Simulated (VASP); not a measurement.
# ZnO (P6_3mc) in VASP: single point with r2SCAN

Aim: the single point of ZnO with r2SCAN.

Program: VASP 6.6.1. These are calculated values, not measurements. Logs are shortened: lines on timing, memory, paths and dates and some standing lists are left out, and cuts for length are marked.

## Step 1: The cell of the first run

It takes space group P6_3mc (No. 186, hexagonal). The conventional cell has a = 3.280 Å, b = 3.280 Å, c = 5.294 Å, α = 90.00°, β = 90.00°, γ = 120.00°. Zn (site symmetry 3m) has 4 O at 2.00 to 2.01 Å within 2.6 Å. Within 2.6 Å of O (site symmetry 3m) lie 4 Zn at 2.00 to 2.01 Å.

## Step 2: Single point, r2SCAN

Contents of POSCAR:

```
ZnO
1.0
    4.9198724887      2.8404897057      0.0000000000
   -4.9198724887      2.8404897057      0.0000000000
    0.0000000000      0.0000000000      5.2940484800
Zn O
6 6
Direct
    0.0000000000      0.3333333333      0.5006132100
    0.3333333333      0.0000000000      0.5006132100
    0.6666666667      0.6666666667      0.5006132100
    0.0000000000      0.6666666667      0.0006132100
    0.3333333333      0.3333333333      0.0006132100
    0.6666666667      0.0000000000      0.0006132100
    0.0000000000      0.3333333333      0.8796967900
    0.3333333333      0.0000000000      0.8796967900
    0.6666666667      0.6666666667      0.8796967900
    0.0000000000      0.6666666667      0.3796967900
    0.3333333333      0.3333333333      0.3796967900
    0.6666666667      0.0000000000      0.3796967900
```

Contents of INCAR.step1:

```
SYSTEM = ZnO
PREC = Accurate ; ENCUT = 660
ISMEAR = -1 ; SIGMA = 0.01
LREAL = .FALSE. ; LASPH = .TRUE.
NELM = 120 ; NBANDS = 66
GGA = PE ; ALGO = Normal
EDIFF = 1E-5 ; LWAVE = .TRUE.
LCHARG = .FALSE. ; GGA_COMPAT = .FALSE.
```

Contents of INCAR.step2:

```
SYSTEM = ZnO
PREC = Accurate ; ENCUT = 660
EDIFF = 1E-6 ; ISMEAR = -1
SIGMA = 0.01 ; LREAL = .FALSE.
LASPH = .TRUE. ; NELM = 120
ALGO = Normal ; ISIF = 2
LWAVE = .FALSE. ; LCHARG = .FALSE.
METAGGA = R2SCAN ; LMIXTAU = .TRUE.
NBANDS = 66 ; ISTART = 1
GGA_COMPAT = .FALSE.
```

Contents of KPOINTS:

```
Automatic mesh
0
G
  2 2 2
  0 0 0
```

Potentials or basis: VASP PAW PBE potentials, release 64 (Zn, O).

The run is started by

```bash
cat potpaw_PBE.64/Zn/POTCAR potpaw_PBE.64/O/POTCAR > POTCAR
cp INCAR.step1 INCAR
mpirun -np 1 vasp_std > vasp.out
cp INCAR.step2 INCAR
mpirun -np 1 vasp_std > vasp.out
```

OUTCAR:

```text
SYSTEM = ZnO
   PREC = Accurate
   ENCUT = 660
   EDIFF = 1E-6
   ISMEAR = -1
   LREAL = .FALSE.
   LASPH = .TRUE.
   NELM = 120
   ISIF = 2
   METAGGA = R2SCAN
   ISTART = 1

 ion  position               nearest neighbor table
   1  0.000  0.333  0.501-  12 2.00  11 2.00  10 2.00   7 2.01
   2  0.333  0.000  0.501-  10 2.00  11 2.00  12 2.00   8 2.01
   3  0.667  0.667  0.501-  10 2.00  12 2.00  11 2.00   9 2.01
   4  0.000  0.667  0.001-   8 2.00   9 2.00   7 2.00  10 2.01
   5  0.333  0.333  0.001-   7 2.00   8 2.00   9 2.00  11 2.01
   6  0.667  0.000  0.001-   7 2.00   9 2.00   8 2.00  12 2.01
   7  0.000  0.333  0.880-   6 2.00   5 2.00   4 2.00   1 2.01
   8  0.333  0.000  0.880-   4 2.00   5 2.00   6 2.00   2 2.01
   9  0.667  0.667  0.880-   4 2.00   6 2.00   5 2.00   3 2.01
  10  0.000  0.667  0.380-   2 2.00   3 2.00   1 2.00   4 2.01
  11  0.333  0.333  0.380-   1 2.00   2 2.00   3 2.00   5 2.01
  12  0.667  0.000  0.380-   1 2.00   3 2.00   2 2.00   6 2.01

  LATTYP: Found a hexagonal cell.
 ALAT       =     5.6809794114
 C/A-ratio  =     0.9318901014

  Lattice vectors:

 A1 = (   4.9198724887,   2.8404897057,   0.0000000000)
 A2 = (  -4.9198724887,   2.8404897057,   0.0000000000)
 A3 = (   0.0000000000,   0.0000000000,   5.2940484800)

Analysis of symmetry for initial positions (statically):
=====================================================================
 Subroutine PRICEL returns following result:

  LATTYP: Found a hexagonal cell.
 ALAT       =     3.2799149921
 C/A-ratio  =     1.6140810029

  Lattice vectors:

 A1 = (  -1.6399574966,  -2.8404897051,   0.0000000000)
 A2 = (   3.2799149926,  -0.0000000003,   0.0000000000)
 A3 = (   0.0000000000,   0.0000000000,   5.2940484800)

   3 primitive cells build up your supercell.

 Routine SETGRP: Setting up the symmetry group for a
 hexagonal supercell.

 Subroutine GETGRP returns: Found 12 space group operations
 (whereof  6 operations were pure point group operations)
 out of a pool of 24 trial point group operations.

The static configuration has the point symmetry C_3v.
 The point group associated with its full space group is C_6v.

Analysis of symmetry for dynamics (positions and initial velocities):
=====================================================================
 Subroutine PRICEL returns following result:

  LATTYP: Found a hexagonal cell.
 ALAT       =     3.2799149921
 C/A-ratio  =     1.6140810029

  Lattice vectors:

 A1 = (  -1.6399574966,  -2.8404897051,   0.0000000000)
 A2 = (   3.2799149926,  -0.0000000003,   0.0000000000)
 A3 = (   0.0000000000,   0.0000000000,   5.2940484800)

   3 primitive cells build up your supercell.

 Routine SETGRP: Setting up the symmetry group for a
 hexagonal supercell.

 Subroutine GETGRP returns: Found 12 space group operations
 (whereof  6 operations were pure point group operations)
 out of a pool of 24 trial point group operations.

The dynamic configuration has the point symmetry C_3v.
 The point group associated with its full space group is C_6v.

 Subroutine INISYM returns: Found 12 space group operations
 (whereof  6 operations are pure point group operations),
 and found     3 'primitive' translations

----------------------------------------------------------------------------------------

                                     Primitive cell

  volume of cell :      49.3223

  direct lattice vectors                    reciprocal lattice vectors
    -1.639957497 -2.840489705  0.000000000    -0.000000000 -0.352051971  0.000000000
     3.279914993 -0.000000000  0.000000000     0.304885950 -0.176025986  0.000000000
     0.000000000  0.000000000  5.294048480     0.000000000  0.000000000  0.188891357

  length of vectors
     3.279914992  3.279914993  5.294048480     0.352051971  0.352051971  0.188891357

  position of ions in fractional coordinates (direct lattice)
     0.666666667  0.333333333  0.500613210
     0.333333333  0.666666667  0.000613210
     0.666666667  0.333333333  0.879696790
     0.333333333  0.666666667  0.379696790

  ion indices of the primitive-cell ions
   primitive index   ion index
                 1           1
                 2           5
                 3           7
                 4          11

----------------------------------------------------------------------------------------

 KPOINTS: Automatic mesh

Automatic generation of k-mesh.
 Grid dimensions read from file:
 generate k-points for:    2    2    2

 Generating k-lattice:

  Cartesian coordinates                     Fractional coordinates (reciprocal lattice)
     0.050814325  0.088012993  0.000000000     0.500000000  0.000000000  0.000000000
    -0.050814325  0.088012993  0.000000000     0.000000000  0.500000000  0.000000000
     0.000000000  0.000000000  0.094445678     0.000000000  0.000000000  0.500000000

  Length of vectors
     0.101628650  0.101628650  0.094445678

  Shift w.r.t. Gamma in fractional coordinates (k-lattice)
     0.000000000  0.000000000  0.000000000

 Subroutine IBZKPT returns following result:
 ===========================================

 Found      4 irreducible k-points:

 Following reciprocal coordinates:
            Coordinates               Weight
  0.000000  0.000000  0.000000      1.000000
  0.500000  0.000000  0.000000      3.000000
  0.000000  0.000000  0.500000      1.000000
  0.500000  0.000000  0.500000      3.000000
   k-points           NKPTS =      4   k-points in BZ     NKDIM =      4   number of bands    NBANDS=     66
   number of dos      NEDOS =    301   number of ions     NIONS =     12
   total plane-waves  NPLWV = 110592
   dimension x,y,z NGX =    48 NGY =   48 NGZ =   48
   dimension x,y,z NGXF=    96 NGYF=   96 NGZF=   96
   ions per type =               6   6
   NGX,Y,Z   is equivalent  to a cutoff of  14.05, 14.05, 15.07 a.u.
   NGXF,Y,Z  is equivalent  to a cutoff of  28.09, 28.09, 30.15 a.u.
 SYSTEM =  ZnO
   PREC   = accura    normal or accurate (medium, high low for compatibility)
   ISTART =      1    job   : 0-new  1-cont  2-samecut
   ICHARG =      0    charge: 1-file 2-atom 10-const
   ISPIN  =      1    spin polarized calculation?
   LNONCOLLINEAR =      F non collinear calculations
   LSORBIT =      F    spin-orbit coupling
   LASPH  =      T    aspherical Exc in radial PAW
   ENCUT  =  660.0 eV  48.51 Ry    6.96 a.u.  11.90 11.90 11.09*2*pi/ulx,y,z
   NELM   =    120;   NELMIN=  2; NELMDL=  0     # of ELM steps
   EDIFF  = 0.1E-05   stopping-criterion for ELM
   LREAL  =      F    real-space projection
   EDIFFG = 0.1E-04   stopping-criterion for IOM
   NSW    =      0    number of steps for IOM
   IBRION =     -1    ionic relax: 0-MD 1-quasi-New 2-CG
   NFREE  =      0    steps in history (QN), initial steepest desc. (CG)
   ISIF   =      2    stress and relaxation
   ISYM   =      2    0-nonsym 1-usesym 2-fastsym
   POTIM  = 0.5000    time-step for ionic-motion
   TEBEG  =    0.0;   TEEND  =   0.0 temperature during run
   PSTRESS=    0.0 pullay stress
   NELECT =     108.0000    total number of electrons
   NUPDOWN=      -1.0000    fix difference up-down
   EMIN   =  10.00;   EMAX   =-10.00  energy-range for DOS
   EFERMI =   0.00;   METHOD = LEGACY
   ISMEAR =    -1;   SIGMA  =   0.01  broadening in eV -4-tet -1-fermi 0-gaus
   EFERMI_NEDOS =   21; number of points for ismear=-14 and -15
   IALGO  =     38    algorithm
   IMIX   =      4    mixing-type and parameters
     AMIX     =   0.40;   BMIX     =  1.00
     AMIX_MAG =   1.60;   BMIX_MAG =  1.00
  volume/ion in A,a.u.               =      12.33        83.21
  Fermi-wavevector in a.u.,A,eV,Ry     =   1.473990  2.785436 29.560635  2.172645
  Thomas-Fermi vector in A             =   2.588816
   LORBIT       =      0    0 simple, 1 ext, 2 COOP (PROOUT), +10 PAW based schemes
   METAGGA = R2SCAN    functional components
   LHFCALC =     F    Hartree Fock is set to
   AEXX    =    0.0000 exact exchange contribution
   IVDW    =     0    specifies the selected vdW correction
   LEPSILON=     F    determine dielectric tensor
   LRPA    =     F    only Hartree local field effects (RPA)
 non-spin polarized calculation
  energy-cutoff  :      660.00
  volume of cell :      147.97
 maximum number of plane-waves:      5740
 NGX is ok and might be reduce to    48

 number of electron     108.0000024 magnetization

 Free energy of the ion-electron system (eV)
  ---------------------------------------------------
  ext. energy  EPLUGINS =         0.00000000
  ---------------------------------------------------
  free energy    TOTEN  =      -108.82811955 eV

  energy without entropy =     -108.82811955  energy(sigma->0) =     -108.82811955

 E-fermi :   0.7865     XC(G=0): -11.4523

 val. band max:        0.5411877541   @ k =   0.0000   0.0000   0.0000
 cond. band min:       1.7003376477   @ k =   0.0000   0.0000   0.0000
 fundamental gap:      1.1591498936
 Fermi energy:         0.7864569974

 k-point     1 :       0.0000    0.0000    0.0000
  band No.  band energies     occupation
      1     -18.2515      2.00000
      2     -17.6190      2.00000
      3     -17.5031      2.00000
      4     -17.5031      2.00000
      5     -17.5031      2.00000
      6     -17.5031      2.00000
[... 58 lines left out ...]
     65       9.1954      0.00000
     66      11.8500      0.00000

 k-point     2 :       0.5000    0.0000    0.0000
  band No.  band energies     occupation
      1     -17.9097      2.00000
      2     -17.9097      2.00000
      3     -17.6478      2.00000
      4     -17.4883      2.00000
      5     -17.4883      2.00000
      6     -17.4530      2.00000
[... 58 lines left out ...]
     65      10.4615      0.00000
     66      10.4615      0.00000

 k-point     3 :       0.0000    0.0000    0.5000
  band No.  band energies     occupation
      1     -17.9425      2.00000
      2     -17.9425      2.00000
      3     -17.4951      2.00000
      4     -17.4951      2.00000
      5     -17.4951      2.00000
      6     -17.4951      2.00000
[... 58 lines left out ...]
     65       9.9236      0.00000
     66       9.9236      0.00000

 k-point     4 :       0.5000    0.0000    0.5000
  band No.  band energies     occupation
      1     -17.6976      2.00000
      2     -17.6976      2.00000
      3     -17.6976      2.00000
      4     -17.6976      2.00000
      5     -17.5437      2.00000
      6     -17.5437      2.00000
[... 58 lines left out ...]
     65      10.4214      0.00000
     66      10.4214      0.00000

------------------------ aborting loop because EDIFF is reached ----------------------------------------

  FORCE on cell =-STRESS in cart. coord.  units (eV):
  Direction    XX          YY          ZZ          XY          YZ          ZX
  --------------------------------------------------------------------------------------
  -------------------------------------------------------------------------------------
  Total       -4.7903316     -4.7903316     -5.2094230      0.0000000      0.0000000      0.0000000
  in kB      -51.8693955    -51.8693955    -56.4072889      0.0000000      0.0000000      0.0000000
  external PRESSURE =     -53.3820266 kB  Pullay stress =       0.0000000 kB

 VOLUME and BASIS-vectors are now :
 -----------------------------------------------------------------------------
  energy-cutoff  :      660.00
  volume of cell :      147.97
      direct lattice vectors                 reciprocal lattice vectors
     4.919872489  2.840489706  0.000000000     0.101628650  0.176025986  0.000000000
    -4.919872489  2.840489706  0.000000000    -0.101628650  0.176025986  0.000000000
     0.000000000  0.000000000  5.294048480     0.000000000  0.000000000  0.188891357

 POSITION                                       TOTAL-FORCE (eV/Angst)
 -----------------------------------------------------------------------------------
     -1.63996      0.94683      2.65027         0.000000     -0.000000      0.008924
      1.63996      0.94683      2.65027        -0.000000     -0.000000      0.008924
      0.00000      3.78732      2.65027         0.000000     -0.000000      0.008924
     -3.27991      1.89366      0.00325         0.000000     -0.000000      0.008924
      0.00000      1.89366      0.00325         0.000000     -0.000000      0.008924
      3.27991      1.89366      0.00325         0.000000     -0.000000      0.008924
     -1.63996      0.94683      4.65716         0.000000      0.000000     -0.008924
      1.63996      0.94683      4.65716        -0.000000      0.000000     -0.008924
      0.00000      3.78732      4.65716        -0.000000      0.000000     -0.008924
     -3.27991      1.89366      2.01013         0.000000      0.000000     -0.008924
      0.00000      1.89366      2.01013         0.000000      0.000000     -0.008924
      3.27991      1.89366      2.01013        -0.000000      0.000000     -0.008924
 -----------------------------------------------------------------------------------
    total drift:                               -0.000000     -0.000002      0.230411

  FREE ENERGIE OF THE ION-ELECTRON SYSTEM (eV)
  ---------------------------------------------------
  free  energy   TOTEN  =      -108.8281195539 eV

  energy  without entropy=     -108.8281195539  energy(sigma->0) =     -108.82811955
```

Run time: 3.7 min. Hardware: 1 thread of Intel Xeon (Emerald Rapids), shared host; peak memory 0.38 GiB.

What came out:

```yaml
Free_energy: -108.8281 eV
Pressure: -5.3 GPa
Largest_force: 0.009 eV/Å
Band_gap_on_the_k_mesh: 1.16 eV
```

Forces on the atoms (eV/Å):
```
Zn   0.000  0.000  0.009
Zn   0.000  0.000  0.009
Zn   0.000  0.000  0.009
Zn   0.000  0.000  0.009
Zn   0.000  0.000  0.009
Zn   0.000  0.000  0.009
O    0.000  0.000 -0.009
O    0.000  0.000 -0.009
O    0.000  0.000 -0.009
O    0.000  0.000 -0.009
O    0.000  0.000 -0.009
O    0.000  0.000 -0.009
```

Caveat: the k points lie up to 0.64 Å⁻¹ apart; the PAW data sets were made with another functional, which shifts forces and pressure a little.
